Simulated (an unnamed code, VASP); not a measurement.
KMgF3 in VASP and in the unnamed code

```
K Mg F
1.0
     4.05520    0.00000    0.00000
     0.00000    4.05520    0.00000
     0.00000    0.00000    4.05520
K Mg F
1 1 3
Direct
  0.50000 0.50000 0.50000
  0.00000 0.00000 0.00000
  0.50000 0.00000 0.00000
  0.00000 0.50000 0.00000
  0.00000 0.00000 0.50000
```

Alike in both runs: functional PBE; k mesh 6 × 6 × 6; no spin polarisation.

The unnamed code relaxed the structure, and its values are those at the end. VASP's run is a single point on that final structure, the one shown.

|  | VASP | unnamed code |
| --- | --- | --- |
| version | VASP 6.6.1 | unnamed code |
| potentials or method | VASP PAW PBE potentials, release 64 (K_sv, Mg, F), cutoff 520 eV | plane waves, PAW |
| occupations | gaussian, width 0.01 eV | fixed |
| valence electrons in the cell | 32 | 40 |

VASP gave:

```
pressure (GPa) : -0.5
```

Q: Which values does the unnamed code return?

A: Pressure (GPa): 0.0.

VASP's potentials hold 32 valence electrons a cell and the unnamed code's 40, so a difference there can come from the potentials and not from the codes.
